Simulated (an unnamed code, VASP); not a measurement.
Ti: VASP beside the unnamed code

```xyz
1
Lattice="0.0000 2.0728 2.0728 2.0728 0.0000 2.0728 2.0728 2.0728 0.0000" Properties=species:S:1:pos:R:3 pbc="T T T"
Ti    0.0000    0.0000    0.0000
```

Alike in both runs: functional revPBE; k mesh 13 × 13 × 13; occupations fermi-dirac, width 0.1 eV; no spin polarisation.

The unnamed code relaxed the structure, and its values are those at the end. VASP's run is a single point on that final structure, the one shown.

|  | VASP | unnamed code |
| --- | --- | --- |
| version | VASP 6.6.1 | unnamed code |
| potentials or method | VASP PAW PBE potentials, release 64 (Ti_sv) | plane waves (420 eV) with PAW, scalar-relativistic |
| plane-wave cutoff (eV) | 500 | 420 |
| valence electrons in the cell | 12 | 12 |

VASP gave:

* pressure (GPa): -0.3

Q: What did the unnamed code give for the same quantities?

A: Pressure (GPa): 0.0.

VASP's potentials were made for PBE, not for revPBE. With one functional, cell and mesh, what is left measures potentials, basis and numerics.
